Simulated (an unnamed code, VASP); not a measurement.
**BaS: VASP beside the unnamed code**

Contents of INCAR:

```
SYSTEM = BaS
ALGO = Normal
EDIFF = 1E-6
ENCUT = 520
GGA = PE
ISIF = 2
ISMEAR = -1
LASPH = .TRUE.
LCHARG = .FALSE.
LREAL = .FALSE.
LWAVE = .FALSE.
NBANDS = 15
NELM = 100
PREC = Accurate
SIGMA = 0.02
```

File KPOINTS:

```
k-points
0
G
  8 8 8
  0 0 0
```

Contents of POSCAR:

```
BaS
1.0
   -0.0066377115      3.2051581624      3.2051581624
    3.2051581624     -0.0066377115      3.2051581624
    3.2051581624      3.2051581624     -0.0066377115
Ba S
1 1
Direct
    0.0000000000      0.0000000000      0.0000000000
    0.5000000000      0.5000000000      0.5000000000
```

Input for the unnamed code:

```yaml
crystal:
  lattice:
    - [-0.0066377115, 3.2051581624, 3.2051581624]
    - [3.2051581624, -0.0066377115, 3.2051581624]
    - [3.2051581624, 3.2051581624, -0.0066377115]
  atoms:
    - { symbol: Ba, position: [0.0, 0.0, 0.0] }
    - { symbol: S, position: [0.5, 0.5, 0.5] }
kpoints:
  mp_grid: { grid: [8, 8, 8] }
  band_path:
    path:
      - [0.0, 0.0, 0.0]
      - [0.5, 0.0, 0.5]
      - [0.625, 0.25, 0.625]
      - [0.375, 0.375, 0.75]
      - [0.5, 0.5, 0.5]
      - [0.5, 0.25, 0.75]
      - [0.0, 0.5, 0.5]
    npoints: 1
hamiltonian:
  xc: pbe
scf:
  occupations: { method: fermi_dirac, width: 0.02 }
  n_extra_bands: 4
output:
  forces: true
  stress: true
  eigenvalues: true
```

Change from the starting cell: shear_111 strain -0.3%.

Alike in both runs: task single point; functional PBE; k mesh 8 × 8 × 8; occupations fermi-dirac, width 0.02 eV; no spin polarisation.

|  | VASP | unnamed code |
| --- | --- | --- |
| version | VASP 6.6.1 | unnamed code |
| potentials or method | VASP PAW PBE potentials, release 64 (Ba_sv, S) | plane waves, PAW |
| plane-wave cutoff (eV) | 520 | 420 |
| valence electrons in the cell | 16 | 16 |

```csv
,VASP,unnamed code,unnamed code less VASP
gap on the k mesh at the Fermi level (eV),2.13,2.22,+0.096
pressure (GPa),0.8,0.2,-0.56
```

Spin-orbit coupling is off throughout.

Time and hardware:

|  | VASP | unnamed code |
| --- | --- | --- |
| wall time | not given | 1.4 s |
| run on | 1 core | 4 threads |
| processor | Intel Xeon Platinum 8259CL (Skylake/Cascade Lake) | not recorded |
| launch command | `mpirun -np 1 vasp_std > vasp.out` | `dft run input.yaml --threads 4 --pin off --max-ram 3686MiB --backend cpu --events-out ev --progress --plain --runs-dir out` |

Each run was timed once on a host shared with other jobs, which can slow it. A run may also have computed things that aren't shown. The unnamed code was a development build.
